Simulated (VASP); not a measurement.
# CdTe (P6_3/mmc) in VASP: settings compared

Aim: see how the results for CdTe move with the level of theory and the settings. Levels: LDA, PBEsol, PBE. Tasks: single point.

Everything below comes from runs of VASP 6.6.1. Logs are shortened: lines on timing, memory, paths and dates and some standing lists are left out, and cuts for length are marked.

## Step 1: The cell of the first run

Symmetry: P6_3/mmc, No. 194, hexagonal system. The conventional cell has a = 4.812 Å, b = 4.812 Å, c = 6.305 Å, α = 90.00°, β = 90.00°, γ = 120.00°. Within 3.7 Å of Cd (site symmetry -6m2) lie 5 Te at 2.78 to 3.15 Å. Within 3.7 Å of Te (site symmetry -6m2) lie 5 Cd at 2.78 to 3.15 Å.

## Step 2: Single point, LDA

Input file INCAR:

```
SYSTEM = CdTe
PREC = Accurate
ENCUT = 520
EDIFF = 1E-6
ISMEAR = -1
SIGMA = 0.02
LREAL = .FALSE.
LASPH = .TRUE.
NELM = 100
ALGO = Normal
ISIF = 2
LWAVE = .FALSE.
LCHARG = .TRUE.
GGA = CA
LELF = .TRUE.
LVHAR = .TRUE.
NBANDS = 26
```

Input file KPOINTS:

```
Automatic mesh
0
G
  6 6 4
  0 0 0
```

Input file POSCAR:

```
CdTe
1.0
    4.8122005395      0.0000000000      0.0000000000
   -2.4061002697      4.1674879154      0.0000000000
    0.0000000000      0.0000000000      6.3047860196
Cd Te
2 2
Direct
    0.3333333333      0.6666666667      0.2500000000
    0.6666666667      0.3333333333      0.7500000000
    0.6666666667      0.3333333333      0.2500000000
    0.3333333333      0.6666666667      0.7500000000
```

Potentials or basis: VASP PAW LDA potentials, release 64 (Cd, Te).

Started as:

```bash
$ cat potpaw_LDA.64/Cd/POTCAR potpaw_LDA.64/Te/POTCAR > POTCAR
$ mpirun -np 1 vasp_std > vasp.out
```

OUTCAR:

```text
SYSTEM = CdTe
   PREC = Accurate
   ENCUT = 520
   EDIFF = 1E-6
   ISMEAR = -1
   LREAL = .FALSE.
   LASPH = .TRUE.
   NELM = 100
   ISIF = 2
   GGA = CA

 ion  position               nearest neighbor table
   1  0.333  0.667  0.250-   3 2.78   3 2.78   3 2.78   4 3.15   4 3.15
   2  0.667  0.333  0.750-   4 2.78   4 2.78   4 2.78   3 3.15   3 3.15
   3  0.667  0.333  0.250-   1 2.78   1 2.78   1 2.78   2 3.15   2 3.15
   4  0.333  0.667  0.750-   2 2.78   2 2.78   2 2.78   1 3.15   1 3.15

  LATTYP: Found a hexagonal cell.
 ALAT       =     4.8122005395
 C/A-ratio  =     1.3101669325

  Lattice vectors:

 A1 = (   4.8122005395,   0.0000000000,   0.0000000000)
 A2 = (  -2.4061002697,   4.1674879154,   0.0000000000)
 A3 = (   0.0000000000,   0.0000000000,   6.3047860196)

Analysis of symmetry for initial positions (statically):
=====================================================================
 Subroutine PRICEL returns:
 Original cell was already a primitive cell.

 Routine SETGRP: Setting up the symmetry group for a
 hexagonal supercell.

 Subroutine GETGRP returns: Found 24 space group operations
 (whereof 12 operations were pure point group operations)
 out of a pool of 24 trial point group operations.

The static configuration has the point symmetry D_3d.
 The point group associated with its full space group is D_6h.

Analysis of symmetry for dynamics (positions and initial velocities):
=====================================================================
 Subroutine PRICEL returns:
 Original cell was already a primitive cell.

 Routine SETGRP: Setting up the symmetry group for a
 hexagonal supercell.

 Subroutine GETGRP returns: Found 24 space group operations
 (whereof 12 operations were pure point group operations)
 out of a pool of 24 trial point group operations.

The dynamic configuration has the point symmetry D_3d.
 The point group associated with its full space group is D_6h.

 Subroutine INISYM returns: Found 24 space group operations
 (whereof 12 operations are pure point group operations),
 and found     1 'primitive' translations

----------------------------------------------------------------------------------------

                                     Primitive cell

  volume of cell :     126.4411

  direct lattice vectors                    reciprocal lattice vectors
     4.812200540  0.000000000  0.000000000     0.207805139  0.119976353  0.000000000
    -2.406100270  4.167487915  0.000000000     0.000000000  0.239952705  0.000000000
     0.000000000  0.000000000  6.304786020     0.000000000  0.000000000  0.158609665

  length of vectors
     4.812200540  4.812200540  6.304786020     0.239952705  0.239952705  0.158609665

  position of ions in fractional coordinates (direct lattice)
     0.333333333  0.666666667  0.250000000
     0.666666667  0.333333333  0.750000000
     0.666666667  0.333333333  0.250000000
     0.333333333  0.666666667  0.750000000

  ion indices of the primitive-cell ions
   primitive index   ion index
                 1           1
                 2           2
                 3           3
                 4           4

----------------------------------------------------------------------------------------

 KPOINTS: Automatic mesh

Automatic generation of k-mesh.
 Grid dimensions read from file:
 generate k-points for:    6    6    4

 Generating k-lattice:

  Cartesian coordinates                     Fractional coordinates (reciprocal lattice)
     0.034634190  0.019996059  0.000000000     0.166666667  0.000000000  0.000000000
     0.000000000  0.039992118  0.000000000     0.000000000  0.166666667  0.000000000
     0.000000000  0.000000000  0.039652416     0.000000000  0.000000000  0.250000000

  Length of vectors
     0.039992118  0.039992118  0.039652416

  Shift w.r.t. Gamma in fractional coordinates (k-lattice)
     0.000000000  0.000000000  0.000000000

 Subroutine IBZKPT returns following result:
 ===========================================

 Found     21 irreducible k-points:

 Following reciprocal coordinates:
            Coordinates               Weight
  0.000000  0.000000  0.000000      1.000000
  0.166667  0.000000  0.000000      6.000000
  0.333333  0.000000  0.000000      6.000000
  0.500000  0.000000  0.000000      3.000000
  0.166667  0.166667  0.000000      6.000000
  0.333333  0.166667  0.000000     12.000000
[... 13 lines left out ...]
  0.333333  0.166667  0.500000     12.000000
  0.333333  0.333333  0.500000      2.000000
   k-points           NKPTS =     21   k-points in BZ     NKDIM =     21   number of bands    NBANDS=     26
   number of dos      NEDOS =    301   number of ions     NIONS =      4
   total plane-waves  NPLWV =  62208
   dimension x,y,z NGX =    36 NGY =   36 NGZ =   48
   dimension x,y,z NGXF=    72 NGYF=   72 NGZF=   96
   ions per type =               2   2
   NGX,Y,Z   is equivalent  to a cutoff of  12.44, 12.44, 12.66 a.u.
   NGXF,Y,Z  is equivalent  to a cutoff of  24.87, 24.87, 25.31 a.u.
 SYSTEM =  CdTe
   PREC   = accura    normal or accurate (medium, high low for compatibility)
   ISTART =      0    job   : 0-new  1-cont  2-samecut
   ICHARG =      2    charge: 1-file 2-atom 10-const
   ISPIN  =      1    spin polarized calculation?
   LNONCOLLINEAR =      F non collinear calculations
   LSORBIT =      F    spin-orbit coupling
   LASPH  =      T    aspherical Exc in radial PAW
   ENCUT  =  520.0 eV  38.22 Ry    6.18 a.u.   8.95  8.95 11.72*2*pi/ulx,y,z
   NELM   =    100;   NELMIN=  2; NELMDL= -5     # of ELM steps
   EDIFF  = 0.1E-05   stopping-criterion for ELM
   LREAL  =      F    real-space projection
[... 7 lines left out ...]
   TEBEG  =    0.0;   TEEND  =   0.0 temperature during run
   PSTRESS=    0.0 pullay stress
   NELECT =      36.0000    total number of electrons
   NUPDOWN=      -1.0000    fix difference up-down
   EMIN   =  10.00;   EMAX   =-10.00  energy-range for DOS
   EFERMI =   0.00;   METHOD = LEGACY
   ISMEAR =    -1;   SIGMA  =   0.02  broadening in eV -4-tet -1-fermi 0-gaus
   EFERMI_NEDOS =   21; number of points for ismear=-14 and -15
   IALGO  =     38    algorithm
   IMIX   =      4    mixing-type and parameters
     AMIX     =   0.40;   BMIX     =  1.00
     AMIX_MAG =   1.60;   BMIX_MAG =  1.00
  volume/ion in A,a.u.               =      31.61       213.32
  Fermi-wavevector in a.u.,A,eV,Ry     =   1.076993  2.035222 15.781585  1.159914
  Thomas-Fermi vector in A             =   2.212893
   LORBIT       =      0    0 simple, 1 ext, 2 COOP (PROOUT), +10 PAW based schemes
   GGA     = CA    functional components
   LHFCALC =     F    Hartree Fock is set to
   AEXX    =    0.0000 exact exchange contribution
   IVDW    =     0    specifies the selected vdW correction
   LEPSILON=     F    determine dielectric tensor
   LRPA    =     F    only Hartree local field effects (RPA)
 non-spin polarized calculation
  energy-cutoff  :      520.00
  volume of cell :      126.44
 maximum number of plane-waves:      3425
 NGX is ok and might be reduce to    36

 number of electron      36.0000004 magnetization

 Free energy of the ion-electron system (eV)
  ---------------------------------------------------
  ext. energy  EPLUGINS =         0.00000000
  ---------------------------------------------------
  free energy    TOTEN  =       -11.51734227 eV

  energy without entropy =      -11.51663172  energy(sigma->0) =      -11.51698700

 E-fermi :   2.9657     XC(G=0):  -9.2849

 val. band max:        2.9087456751   @ k =   0.0000   0.0000   0.0000
 cond. band min:       2.9861480978   @ k =   0.3333   0.3333   0.5000
 fundamental gap:      0.0774024227
 Fermi energy:         2.9656983165

 k-point     1 :       0.0000    0.0000    0.0000
  band No.  band energies     occupation
      1      -8.7133      2.00000
      2      -7.9942      2.00000
      3      -5.6925      2.00000
      4      -5.6925      2.00000
      5      -5.6842      2.00000
      6      -5.6842      2.00000
[... 18 lines left out ...]
     25       9.1290      0.00000
     26       9.9263      0.00000

 k-point     2 :       0.1667    0.0000    0.0000
  band No.  band energies     occupation
      1      -8.6095      2.00000
      2      -7.9700      2.00000
      3      -5.6632      2.00000
      4      -5.6577      2.00000
      5      -5.6492      2.00000
      6      -5.6393      2.00000
[... 18 lines left out ...]
     25       9.0047      0.00000
     26       9.6761      0.00000

 k-point     3 :       0.3333    0.0000    0.0000
  band No.  band energies     occupation
      1      -8.3698      2.00000
      2      -7.9469      2.00000
      3      -5.6023      2.00000
      4      -5.5761      2.00000
      5      -5.5658      2.00000
      6      -5.4978      2.00000
[... 18 lines left out ...]
     25       9.1933      0.00000
     26       9.9555      0.00000

 k-point     4 :       0.5000    0.0000    0.0000
  band No.  band energies     occupation
      1      -8.2125      2.00000
      2      -7.9696      2.00000
      3      -5.5708      2.00000
      4      -5.5377      2.00000
      5      -5.4897      2.00000
      6      -5.4684      2.00000
[... 18 lines left out ...]
     25      10.4354      0.00000
     26      10.6610      0.00000
[... 409 lines left out ...]
      1      -8.1071      2.00000
      2      -8.1071      2.00000
      3      -5.6281      2.00000
      4      -5.6281      2.00000
      5      -5.5935      2.00000
      6      -5.5935      2.00000
[... 18 lines left out ...]
     25       9.1111      0.00000
     26       9.1111      0.00000

 k-point    20 :       0.3333    0.1667    0.5000
  band No.  band energies     occupation
      1      -7.9962      2.00000
      2      -7.9962      2.00000
      3      -5.5759      2.00000
      4      -5.5759      2.00000
      5      -5.5532      2.00000
      6      -5.5532      2.00000
[... 18 lines left out ...]
     25       9.8701      0.00000
     26       9.8701      0.00000

 k-point    21 :       0.3333    0.3333    0.5000
  band No.  band energies     occupation
      1      -7.9596      2.00000
      2      -7.9596      2.00000
      3      -5.5702      2.00000
      4      -5.5702      2.00000
      5      -5.5370      2.00000
      6      -5.5370      2.00000
[... 18 lines left out ...]
     25       8.6258      0.00000
     26       8.6258      0.00000

------------------------ aborting loop because EDIFF is reached ----------------------------------------

  FORCE on cell =-STRESS in cart. coord.  units (eV):
  Direction    XX          YY          ZZ          XY          YZ          ZX
  --------------------------------------------------------------------------------------
  -------------------------------------------------------------------------------------
  Total        0.2755801      0.2755801      0.1988805      0.0000000      0.0000000      0.0000000
  in kB        3.4919657      3.4919657      2.5200797      0.0000000      0.0000000      0.0000000
  external PRESSURE =       3.1680037 kB  Pullay stress =       0.0000000 kB

 VOLUME and BASIS-vectors are now :
 -----------------------------------------------------------------------------
  energy-cutoff  :      520.00
  volume of cell :      126.44
      direct lattice vectors                 reciprocal lattice vectors
     4.812200540  0.000000000  0.000000000     0.207805139  0.119976353  0.000000000
    -2.406100270  4.167487915  0.000000000     0.000000000  0.239952705  0.000000000
     0.000000000  0.000000000  6.304786020     0.000000000  0.000000000  0.158609665

 POSITION                                       TOTAL-FORCE (eV/Angst)
 -----------------------------------------------------------------------------------
     -0.00000      2.77833      1.57620        -0.000000     -0.000000      0.000000
      2.40610      1.38916      4.72859        -0.000000      0.000000      0.000000
      2.40610      1.38916      1.57620         0.000000      0.000000     -0.000000
     -0.00000      2.77833      4.72859        -0.000000     -0.000000     -0.000000
 -----------------------------------------------------------------------------------
    total drift:                               -0.000000     -0.000000     -0.000000

  FREE ENERGIE OF THE ION-ELECTRON SYSTEM (eV)
  ---------------------------------------------------
  free  energy   TOTEN  =       -11.5173422724 eV

  energy  without entropy=      -11.5166317191  energy(sigma->0) =      -11.51698700
```

It took 92 s on 1 thread of Intel Xeon 8259CL, shared host; peak memory 0.23 GiB.

What came out:

```
Free energy            : -11.5173 eV
Pressure               : 0.3 GPa
Band gap on the k mesh : zero (bands 18 and 19 overlap by 0.31 eV)
```

Levels at points of the mesh, in eV from the Fermi level:
```tsv
k point	band 16	band 17	band 18	band 19	band 20	band 21
(0.00, 0.00, 0.00)	-0.84	-0.40	-0.40	-0.06	0.50	3.64
(0.50, 0.00, 0.00)	-2.76	-1.54	-1.23	0.77	2.74	4.83
(0.00, 0.00, 0.50)	-1.02	-1.02	-1.02	1.33	1.33	3.98
(0.50, 0.00, 0.50)	-2.08	-0.51	-0.51	2.33	2.33	3.41
```

Caveat: semilocal functionals underestimate gaps, and a narrow one can read as zero; spin-orbit coupling is left out, which moves the levels of the heavy elements.

(Continued in part 2 of 2.)

The gap in the log of VASP goes by the Fermi energy; the results here count the filled bands.